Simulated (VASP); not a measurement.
# Mg (Fm-3m) in VASP: single point with PBEsol

Aim: the single point of Mg with PBEsol.

Program: VASP 6.6.1. These are calculated values, not measurements. Logs are shortened: lines on timing, memory, paths and dates and some standing lists are left out, and cuts for length are marked.

### 1 The cell of the first run

The structure is cubic, space group Fm-3m (No. 225). Conventional cell: a = 5.945 Å, b = 5.945 Å, c = 5.945 Å, α = 90.00°, β = 90.00°, γ = 90.00°. Within 5.5 Å of Mg (site symmetry m-3m) lie 12 Mg at 4.20 Å.

### 2 Single point, PBEsol

INCAR

```
SYSTEM = Mg
PREC = Accurate
ENCUT = 600
EDIFF = 1E-6
ISMEAR = 1
SIGMA = 0.1
LREAL = .FALSE.
LASPH = .TRUE.
NELM = 120
ALGO = Normal
ISIF = 2
LWAVE = .FALSE.
LCHARG = .FALSE.
GGA = PS
NBANDS = 7
GGA_COMPAT = .FALSE.
```

KPOINTS

```
regular mesh
0
G
  5 5 5
  0 0 0
```

POSCAR

```
Mg
1.0
    0.0000000000      2.9723950000      2.9723950000
    2.9723950000      0.0000000000      2.9723950000
    2.9723950000      2.9723950000      0.0000000000
Mg
1
Direct
    0.0000000000      0.0000000000      0.0000000000
```

Potentials or basis: VASP PAW PBE potentials, release 64 (Mg).

Launch:

```bash
cat potpaw_PBE.64/Mg/POTCAR > POTCAR
mpirun -np 1 vasp_std > vasp.out
```

OUTCAR:

```text
SYSTEM = Mg
   PREC = Accurate
   ENCUT = 600
   EDIFF = 1E-6
   ISMEAR = 1
   LREAL = .FALSE.
   LASPH = .TRUE.
   NELM = 120
   ISIF = 2
   GGA = PS

 ion  position               nearest neighbor table
   1  0.000  0.000  0.000-

  LATTYP: Found a face centered cubic cell.
 ALAT       =     5.9447900000

  Lattice vectors:

 A1 = (   0.0000000000,   2.9723950000,   2.9723950000)
 A2 = (   2.9723950000,   0.0000000000,   2.9723950000)
 A3 = (   2.9723950000,   2.9723950000,   0.0000000000)

Analysis of symmetry for initial positions (statically):
=====================================================================
 Subroutine PRICEL returns:
 Original cell was already a primitive cell.

 Routine SETGRP: Setting up the symmetry group for a
 face centered cubic supercell.

 Subroutine GETGRP returns: Found 48 space group operations
 (whereof 48 operations were pure point group operations)
 out of a pool of 48 trial point group operations.

The static configuration has the point symmetry O_h .

Analysis of symmetry for dynamics (positions and initial velocities):
=====================================================================
 Subroutine PRICEL returns:
 Original cell was already a primitive cell.

 Routine SETGRP: Setting up the symmetry group for a
 face centered cubic supercell.

 Subroutine GETGRP returns: Found 48 space group operations
 (whereof 48 operations were pure point group operations)
 out of a pool of 48 trial point group operations.

The dynamic configuration has the point symmetry O_h .

 Subroutine INISYM returns: Found 48 space group operations
 (whereof 48 operations are pure point group operations),
 and found     1 'primitive' translations

----------------------------------------------------------------------------------------

                                     Primitive cell

  volume of cell :      52.5230

  direct lattice vectors                    reciprocal lattice vectors
     0.000000000  2.972395000  2.972395000    -0.168214521  0.168214521  0.168214521
     2.972395000  0.000000000  2.972395000     0.168214521 -0.168214521  0.168214521
     2.972395000  2.972395000  0.000000000     0.168214521  0.168214521 -0.168214521

  length of vectors
     4.203601322  4.203601322  4.203601322     0.291356096  0.291356096  0.291356096

  position of ions in fractional coordinates (direct lattice)
     0.000000000  0.000000000  0.000000000

  ion indices of the primitive-cell ions
   primitive index   ion index
                 1           1

----------------------------------------------------------------------------------------

 KPOINTS: regular mesh

Automatic generation of k-mesh.
 Grid dimensions read from file:
 generate k-points for:    5    5    5

 Generating k-lattice:

  Cartesian coordinates                     Fractional coordinates (reciprocal lattice)
    -0.033642904  0.033642904  0.033642904     0.200000000  0.000000000  0.000000000
     0.033642904 -0.033642904  0.033642904     0.000000000  0.200000000  0.000000000
     0.033642904  0.033642904 -0.033642904     0.000000000  0.000000000  0.200000000

  Length of vectors
     0.058271219  0.058271219  0.058271219

  Shift w.r.t. Gamma in fractional coordinates (k-lattice)
     0.000000000  0.000000000  0.000000000

 Subroutine IBZKPT returns following result:
 ===========================================

 Found     10 irreducible k-points:

 Following reciprocal coordinates:
            Coordinates               Weight
  0.000000  0.000000  0.000000      1.000000
  0.200000  0.000000  0.000000      8.000000
  0.400000  0.000000  0.000000      8.000000
  0.200000  0.200000  0.000000      6.000000
  0.400000  0.200000  0.000000     24.000000
 -0.400000  0.200000  0.000000     24.000000
 -0.200000  0.200000  0.000000     12.000000
  0.400000  0.400000  0.000000      6.000000
 -0.400000  0.400000  0.000000     12.000000
 -0.400000  0.400000  0.200000     24.000000
   k-points           NKPTS =     10   k-points in BZ     NKDIM =     10   number of bands    NBANDS=      7
   number of dos      NEDOS =    301   number of ions     NIONS =      1
   total plane-waves  NPLWV =  46656
   dimension x,y,z NGX =    36 NGY =   36 NGZ =   36
   dimension x,y,z NGXF=    72 NGYF=   72 NGZF=   72
   ions per type =               1
   NGX,Y,Z   is equivalent  to a cutoff of  14.24, 14.24, 14.24 a.u.
   NGXF,Y,Z  is equivalent  to a cutoff of  28.47, 28.47, 28.47 a.u.
 SYSTEM =  Mg
   PREC   = accura    normal or accurate (medium, high low for compatibility)
   ISTART =      0    job   : 0-new  1-cont  2-samecut
   ICHARG =      2    charge: 1-file 2-atom 10-const
   ISPIN  =      1    spin polarized calculation?
   LNONCOLLINEAR =      F non collinear calculations
   LSORBIT =      F    spin-orbit coupling
   LASPH  =      T    aspherical Exc in radial PAW
   ENCUT  =  600.0 eV  44.10 Ry    6.64 a.u.   8.40  8.40  8.40*2*pi/ulx,y,z
   NELM   =    120;   NELMIN=  2; NELMDL= -5     # of ELM steps
   EDIFF  = 0.1E-05   stopping-criterion for ELM
   LREAL  =      F    real-space projection
[... 7 lines left out ...]
   TEBEG  =    0.0;   TEEND  =   0.0 temperature during run
   PSTRESS=    0.0 pullay stress
   NELECT =       2.0000    total number of electrons
   NUPDOWN=      -1.0000    fix difference up-down
   EMIN   =  10.00;   EMAX   =-10.00  energy-range for DOS
   EFERMI =   0.00;   METHOD = LEGACY
   ISMEAR =     1;   SIGMA  =   0.10  broadening in eV -4-tet -1-fermi 0-gaus
   EFERMI_NEDOS =   21; number of points for ismear=-14 and -15
   IALGO  =     38    algorithm
   IMIX   =      4    mixing-type and parameters
     AMIX     =   0.40;   BMIX     =  1.00
     AMIX_MAG =   1.60;   BMIX_MAG =  1.00
  volume/ion in A,a.u.               =      52.52       354.44
  Fermi-wavevector in a.u.,A,eV,Ry     =   0.550768  1.040800  4.127257  0.303345
  Thomas-Fermi vector in A             =   1.582479
   LORBIT       =      0    0 simple, 1 ext, 2 COOP (PROOUT), +10 PAW based schemes
   GGA     = PS    functional components
   LHFCALC =     F    Hartree Fock is set to
   AEXX    =    0.0000 exact exchange contribution
   IVDW    =     0    specifies the selected vdW correction
   LEPSILON=     F    determine dielectric tensor
   LRPA    =     F    only Hartree local field effects (RPA)
 non-spin polarized calculation
 Methfessel and Paxton  Order N= 1 SIGMA  =   0.10
  energy-cutoff  :      600.00
  volume of cell :       52.52
 maximum number of plane-waves:      1807
 NGX is ok and might be reduce to    36
   NGX = 17   NGY = 17   NGZ = 17

 number of electron       2.0000000 magnetization

 Free energy of the ion-electron system (eV)
  ---------------------------------------------------
  ext. energy  EPLUGINS =         0.00000000
  ---------------------------------------------------
  free energy    TOTEN  =        -0.70933026 eV

  energy without entropy =       -0.70590103  energy(sigma->0) =       -0.70818718

 E-fermi :  -0.4271     XC(G=0):  -6.2474

 val. band max:       -0.4631717189   @ k =  -0.4000   0.4000   0.0000
 cond. band min:      -0.3729592277   @ k =  -0.4000   0.2000   0.0000
 fundamental gap:      0.0902124912
 Fermi energy:        -0.4271228470

 k-point     1 :       0.0000    0.0000    0.0000
  band No.  band energies     occupation
      1      -4.5792      2.00000
      2       6.6560      0.00000
      3       6.6560      0.00000
      4       6.6560      0.00000
      5       7.7392      0.00000
      6       7.7392      0.00000
      7       7.7392      0.00000

 k-point     2 :       0.2000    0.0000    0.0000
  band No.  band energies     occupation
      1      -4.0785      2.00000
      2       3.3521      0.00000
      3       5.9657      0.00000
      4       5.9657      0.00000
      5       7.4926      0.00000
      6       8.5144      0.00000
      7       8.5144      0.00000

 k-point     3 :       0.4000    0.0000    0.0000
  band No.  band energies     occupation
      1      -2.6147      2.00000
      2       0.0196     -0.00000
      3       5.6242      0.00000
      4       5.6242      0.00000
      5       7.2375      0.00000
      6       7.3620      0.00000
      7       7.3620      0.00000

 k-point     4 :       0.2000    0.2000    0.0000
  band No.  band energies     occupation
      1      -3.9112      2.00000
      2       4.7235      0.00000
      3       4.7235      0.00000
      4       4.8482      0.00000
      5       5.7276      0.00000
      6       6.7769      0.00000
      7      10.5295      0.00000

 k-point     5 :       0.4000    0.2000    0.0000
  band No.  band energies     occupation
      1      -2.7585      2.00000
      2       1.4287     -0.00000
      3       3.6811      0.00000
      4       4.2599      0.00000
      5       5.4593      0.00000
      6       7.9342      0.00000
      7       9.9141      0.00000

 k-point     6 :      -0.4000    0.2000    0.0000
  band No.  band energies     occupation
      1      -1.5709      2.00000
      2      -0.3730      0.21579
      3       2.6857      0.00000
      4       4.6837      0.00000
      5       5.8362      0.00000
      6       8.9285      0.00000
      7       9.4784      0.00000

 k-point     7 :      -0.2000    0.2000    0.0000
  band No.  band energies     occupation
      1      -3.2511      2.00000
      2       2.4990      0.00000
      3       2.6112      0.00000
      4       5.8731      0.00000
      5       7.2418      0.00000
      6       8.7635      0.00000
      7       9.0244      0.00000

 k-point     8 :       0.4000    0.4000    0.0000
  band No.  band energies     occupation
      1      -1.9330      2.00000
      2       1.2843     -0.00000
      3       3.5055      0.00000
      4       3.5055      0.00000
      5       4.4110      0.00000
      6       4.6418      0.00000
      7      13.3091      0.00000

 k-point     9 :      -0.4000    0.4000    0.0000
  band No.  band energies     occupation
      1      -0.4632      1.56841
      2       0.0472     -0.00000
      3       1.0455     -0.00000
      4       3.6542      0.00000
      5       4.6744      0.00000
      6       7.3540      0.00000
      7      12.0346      0.00000

 k-point    10 :      -0.4000    0.4000    0.2000
  band No.  band energies     occupation
      1      -1.3252      2.00000
      2       1.0947     -0.00000
      3       1.3333     -0.00000
      4       2.3445      0.00000
      5       7.6339      0.00000
      6       7.8407      0.00000
      7       8.8877      0.00000

------------------------ aborting loop because EDIFF is reached ----------------------------------------

  FORCE on cell =-STRESS in cart. coord.  units (eV):
  Direction    XX          YY          ZZ          XY          YZ          ZX
  --------------------------------------------------------------------------------------
  -------------------------------------------------------------------------------------
  Total       -1.1955371     -1.1955371     -1.1955371     -0.0000000      0.0000000     -0.0000000
  in kB      -36.4690188    -36.4690188    -36.4690188     -0.0000000      0.0000000     -0.0000000
  external PRESSURE =     -36.4690188 kB  Pullay stress =       0.0000000 kB

 VOLUME and BASIS-vectors are now :
 -----------------------------------------------------------------------------
  energy-cutoff  :      600.00
  volume of cell :       52.52
      direct lattice vectors                 reciprocal lattice vectors
     0.000000000  2.972395000  2.972395000    -0.168214521  0.168214521  0.168214521
     2.972395000  0.000000000  2.972395000     0.168214521 -0.168214521  0.168214521
     2.972395000  2.972395000  0.000000000     0.168214521  0.168214521 -0.168214521

 POSITION                                       TOTAL-FORCE (eV/Angst)
 -----------------------------------------------------------------------------------
      0.00000      0.00000      0.00000        -0.000000      0.000000     -0.000000
 -----------------------------------------------------------------------------------
    total drift:                               -0.000000      0.000000      0.000000

  FREE ENERGIE OF THE ION-ELECTRON SYSTEM (eV)
  ---------------------------------------------------
  free  energy   TOTEN  =        -0.7093302589 eV

  energy  without entropy=       -0.7059010314  energy(sigma->0) =       -0.70818718
```

It took 10 s on 1 thread of Intel Xeon 8259CL, shared host; peak memory 0.19 GiB.

What came out:

| Quantity | Value |
| --- | --- |
| Free energy | -0.7093 eV |
| Pressure | -3.6 GPa |
| Band gap on the k mesh | 0.09 eV, indirect (least direct gap 0.51 eV) |

Caveat: the PAW data sets were made with another functional, which shifts forces and pressure a little.
